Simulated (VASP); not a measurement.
# CrO2 in VASP: further runs, part 2 of 2

VASP 6.6.1. Earlier steps stand in the parts before.

## (3) Relaxation of cell and atoms, PBEsol

This run uses another cell than the first one.

Input file INCAR:

```
SYSTEM = CrO2
PREC = Accurate
ENCUT = 700
EDIFF = 1E-7
ISMEAR = -1
SIGMA = 0.02
LREAL = .False.
LASPH = .True.
NELM = 120
ALGO = Normal
ISIF = 3
LWAVE = .False.
LCHARG = .False.
LDIPOL = .True.
IDIPOL = 3
DIPOL = 0.5 0.5 0.312
GGA = PS
IBRION = 2
NSW = 80
EDIFFG = -0.005
GGA_COMPAT = .False.
NELMIN = 4
NELMDL = -8
LATTICE_CONSTRAINTS = .TRUE. .TRUE. .FALSE.
```

Input file KPOINTS:

```
Automatic mesh
0
Gamma
  12 12 1
  0 0 0
```

Input file POSCAR:

```
CrO2
1.0
    2.6201596038      0.0000000000      0.0000000000
   -1.3100798019      2.2691247789      0.0000000000
    0.0000000000      0.0000000000     28.8147732808
Cr O
1 2
Direct
    0.3333333333      0.6666666667      0.3123397818
    0.6666666667      0.3333333333      0.3524670742
    0.6666666667      0.3333333333      0.2722124894
```

Potentials or basis: VASP PAW PBE potentials, release 64 (Cr_pv, O).

Launch:

```console
cat potpaw_PBE.64/Cr_pv/POTCAR potpaw_PBE.64/O/POTCAR > POTCAR
mpirun -np 1 vasp_std > vasp.out
```

Run time: 5 min. Hardware: 1 thread of Intel Xeon 6975P-C (Granite Rapids), shared host; peak memory 0.43 GiB.

It converged, with:

```
Free energy                           : -26.1401 eV
Relaxed cell                          : a = 2.590 Å, b = 2.590 Å, c = 28.815 Å, α = 90.00°, β = 90.00°, γ = 120.00°
Space group after relaxing (to 0.1 Å) : P-6m2 (No. 187)
Energy gained by relaxing             : 6.5 meV/atom
Ionic steps                           : 9
Band gap on the k mesh                : 0.49 eV (least direct gap 1.71 eV)
```

Step by step:
```
step  energy change (eV)  largest force (eV/Å)  pressure (GPa)  volume (Å³)
   1              0.0000                0.3563           -1.22       171.32
   2              0.0134                0.6960            1.76       163.13
   3             -0.0192                0.0791           -0.01       167.69
   4             -0.0192                0.0882            0.01       167.62
   5             -0.0195                0.0092           -0.01       167.26
   6             -0.0195                0.0070           -0.01       167.32
   7             -0.0195                0.0055           -0.01       167.31
   8             -0.0195                0.0085           -0.05       167.42
   9             -0.0195                0.0005           -0.02       167.36
```

Final structure:
```
CELL_PARAMETERS angstrom
2.58971 0.00000 0.00000
-1.29486 2.24276 0.00000
0.00000 0.00000 28.81477
ATOMIC_POSITIONS crystal
Cr 0.33333 0.66667 0.31234
O 0.66667 0.33333 0.35230
O 0.66667 0.33333 0.27237
```

Levels at points of the mesh, in eV from the valence-band top:
```csv
k point,band 9,band 10,band 11,band 12,band 13,band 14,band 15,band 16
"(0.00, 0.00, 0.00)",-3.31,-3.31,-2.68,0.00,1.73,1.73,1.77,1.77
"(0.50, 0.00, 0.00)",-5.00,-3.04,-2.68,-1.14,1.13,1.43,2.79,3.28
```

Caveat: semilocal functionals underestimate gaps, and a narrow one can read as zero; the PAW data sets were made with another functional, which shifts forces and pressure a little; the run has no spin polarisation.

## (4) Relaxation of cell and atoms, LDA

This run uses another cell than the first one.

Input file INCAR:

```
  ALGO = Normal
  DIPOL = 0.5 0.5 0.312
  EDIFF = 1E-7
  EDIFFG = -0.005
  ENCUT = 700
  GGA = CA
  GGA_COMPAT = False
  IBRION = 2
  IDIPOL = 3
  ISIF = 3
  ISMEAR = -1
  LASPH = True
  LATTICE_CONSTRAINTS = .TRUE. .TRUE. .FALSE.
  LCHARG = False
  LDIPOL = True
  LREAL = False
  LWAVE = False
  NELM = 120
  NELMDL = -8
  NELMIN = 4
  NSW = 80
  PREC = Accurate
  SIGMA = 0.02
```

Input file KPOINTS:

```
k-points
0
Gamma
  12 12 1
```

POSCAR is that of step 3.

Potentials or basis: VASP PAW LDA potentials, release 64 (Cr_pv, O).

Launch:

```console
cat potpaw_LDA.64/Cr_pv/POTCAR potpaw_LDA.64/O/POTCAR > POTCAR
mpirun -np 1 vasp_std > vasp.out
```

Wall time 4.6 min (1 thread of Intel Xeon 6975P-C (Granite Rapids), shared host); peak memory 0.36 GiB.

The run converged. Its results:

```
Free energy                           : -27.5022 eV
Relaxed cell                          : a = 2.570 Å, b = 2.570 Å, c = 28.815 Å, α = 90.00°, β = 90.00°, γ = 120.00°
Space group after relaxing (to 0.1 Å) : P-6m2 (No. 187)
Energy gained by relaxing             : 21.0 meV/atom
Ionic steps                           : 9
Band gap on the k mesh                : 0.51 eV (least direct gap 1.78 eV)
```

Step by step:
```
step  energy change (eV)  largest force (eV/Å)  pressure (GPa)  volume (Å³)
   1              0.0000                0.7889           -2.24       171.32
   2              0.0672                1.5193            3.85       157.07
   3             -0.0625                0.0734           -0.05       165.24
   4             -0.0625                0.0922            0.00       165.12
   5             -0.0629                0.0110           -0.01       164.71
   6             -0.0629                0.0066           -0.02       164.78
   7             -0.0629                0.0051           -0.01       164.78
   8             -0.0629                0.0080           -0.05       164.86
   9             -0.0629                0.0004           -0.03       164.81
```

Final structure:
```
CELL_PARAMETERS angstrom
2.56992 0.00000 0.00000
-1.28496 2.22562 0.00000
0.00000 0.00000 28.81477
ATOMIC_POSITIONS crystal
Cr 0.33333 0.66667 0.31234
O 0.66667 0.33333 0.35201
O 0.66667 0.33333 0.27267
```

Levels at points of the mesh, in eV from the valence-band top:
```tsv
k point	band 9	band 10	band 11	band 12	band 13	band 14	band 15	band 16
(0.00, 0.00, 0.00)	-3.38	-3.38	-2.76	0.00	1.79	1.79	1.79	1.79
(0.50, 0.00, 0.00)	-5.12	-3.07	-2.70	-1.15	1.16	1.49	2.86	3.36
```

Caveat: semilocal functionals underestimate gaps, and a narrow one can read as zero; the run has no spin polarisation.

## (5) Relaxation of cell and atoms, r2SCAN

This run uses another cell than the first one.

POSCAR is that of step 4.

Input file INCAR.step1:

```
SYSTEM = CrO2
  PREC = Accurate
  ENCUT = 770
  ISMEAR = -1
  SIGMA = 0.02
  LREAL = .FALSE.
  LASPH = .TRUE.
  NELM = 120
  LDIPOL = .TRUE.
  IDIPOL = 3
  DIPOL = 0.5 0.5 0.312
  GGA = PE
  ALGO = Normal
  EDIFF = 1E-5
  LWAVE = .TRUE.
  LCHARG = .FALSE.
  GGA_COMPAT = .FALSE.
  IBRION = 2
  ISIF = 3
  EDIFFG = -0.005
  NELMIN = 4
  NSW = 100
  NELMDL = -8
  LATTICE_CONSTRAINTS = .TRUE. .TRUE. .FALSE.
```

Input file INCAR.step2:

```
SYSTEM = CrO2
  PREC = Accurate
  ENCUT = 770
  EDIFF = 1E-7
  ISMEAR = -1
  SIGMA = 0.02
  LREAL = .FALSE.
  LASPH = .TRUE.
  NELM = 120
  ALGO = Normal
  ISIF = 3
  LWAVE = .FALSE.
  LCHARG = .FALSE.
  LDIPOL = .TRUE.
  IDIPOL = 3
  DIPOL = 0.5 0.5 0.312
  METAGGA = R2SCAN
  LMIXTAU = .TRUE.
  IBRION = 2
  NSW = 80
  EDIFFG = -0.005
  ISTART = 1
  GGA_COMPAT = .FALSE.
  NELMIN = 4
  LATTICE_CONSTRAINTS = .TRUE. .TRUE. .FALSE.
```

Input file KPOINTS:

```
regular mesh
0
G
  12 12 1
  0 0 0
```

Potentials or basis: VASP PAW PBE potentials, release 64 (Cr_pv, O).

Launch:

```console
cat potpaw_PBE.64/Cr_pv/POTCAR potpaw_PBE.64/O/POTCAR > POTCAR
cp INCAR.step1 INCAR
mpirun -np 1 vasp_std > vasp.out
cp INCAR.step2 INCAR
mpirun -np 1 vasp_std > vasp.out
```

Wall time 33 min (1 thread of Intel Xeon 6975P-C (Granite Rapids), shared host); peak memory 0.6 GiB.

Results (log left out):

```
Free energy                           : -32.2957 eV
Relaxed cell                          : a = 2.607 Å, b = 2.607 Å, c = 28.815 Å, α = 90.00°, β = 90.00°, γ = 120.00°
Space group after relaxing (to 0.1 Å) : P-6m2 (No. 187)
Energy gained by relaxing             : 2.4 meV/atom
Ionic steps                           : 7
Largest force after relaxing          : 0.005 eV/Å
Band gap on the k mesh                : 0.41 eV (least direct gap 1.63 eV)
```

Forces on the atoms (eV/Å):
```
Cr   0.000  0.000  0.000
O    0.000  0.000  0.005
O    0.000  0.000 -0.005
```

The path:
| step | energy change (eV) | largest force (eV/Å) | pressure (GPa) | volume (Å³) |
| --- | --- | --- | --- | --- |
| 1 | 0.0000 | 0.3729 | -0.78 | 171.32 |
| 2 | 0.0069 | 0.5040 | 1.12 | 167.00 |
| 3 | -0.0071 | 0.0181 | -0.01 | 169.49 |
| 4 | -0.0071 | 0.0108 | 0.00 | 169.46 |
| 5 | -0.0071 | 0.0054 | -0.04 | 169.65 |
| 6 | -0.0071 | 0.0071 | -0.02 | 169.59 |
| 7 | -0.0071 | 0.0048 | -0.01 | 169.59 |

Final structure:
```yaml
crystal:
  lattice:
    - [2.60688, 0.00000, 0.00000]
    - [-1.30344, 2.25762, 0.00000]
    - [0.00000, 0.00000, 28.81477]
  atoms:
    - { symbol: Cr, position: [0.33333, 0.66667, 0.31234] }
    - { symbol: O, position: [0.66667, 0.33333, 0.35218] }
    - { symbol: O, position: [0.66667, 0.33333, 0.27250] }
```

Levels at points of the mesh, in eV from the valence-band top:
```tsv
k point	band 10	band 11	band 12	band 13	band 14	band 15
(0.00, 0.00, 0.00)	-3.42	-2.73	0.00	1.85	1.85	1.95
(0.50, 0.00, 0.00)	-3.20	-2.76	-1.11	1.17	1.39	2.07
```

Caveat: semilocal functionals underestimate gaps, and a narrow one can read as zero; the PAW data sets were made with another functional, which shifts forces and pressure a little; the run has no spin polarisation. Spin polarisation is off, so any magnetic state and its effect on volume and gap are missing.

## (6) The runs side by side

| level | potentials or basis | cell | cutoff (eV) | gap on the mesh (eV) | relaxed volume (Å³/atom) |
| --- | --- | --- | --- | --- | --- |
| PBE | VASP PAW PBE potentials, release 64 (Cr_pv, O) | relaxed from a = 2.568, b = 2.568, c = 18.000 Å, angles 90.0, 90.0, 120.0°, 3 atoms, atomic positions A | 700 | 0.40 | 35.75 |
| PBEsol | VASP PAW PBE potentials, release 64 (Cr_pv, O) | relaxed from a = 2.620, b = 2.620, c = 28.815 Å, angles 90.0, 90.0, 120.0°, 3 atoms, atomic positions B | 700 | 0.49 | 55.79 |
| LDA | VASP PAW LDA potentials, release 64 (Cr_pv, O) | relaxed from a = 2.620, b = 2.620, c = 28.815 Å, angles 90.0, 90.0, 120.0°, 3 atoms, atomic positions B | 700 | 0.51 | 54.94 |
| r2SCAN | VASP PAW PBE potentials, release 64 (Cr_pv, O) | relaxed from a = 2.620, b = 2.620, c = 28.815 Å, angles 90.0, 90.0, 120.0°, 3 atoms, atomic positions B | 770 | 0.41 | 56.53 |

Alike in all rows: task relaxation of cell and atoms; no spin polarisation; k mesh 12 × 12 × 1; smearing fermi-dirac 0.02 eV.

Caveats: semilocal functionals underestimate gaps, and a narrow one can read as zero; the run has no spin polarisation; the PAW data sets were made with another functional, which shifts forces and pressure a little (at least some runs).

Total energies depend on the potentials used, so only differences within one code and one set of settings carry meaning.
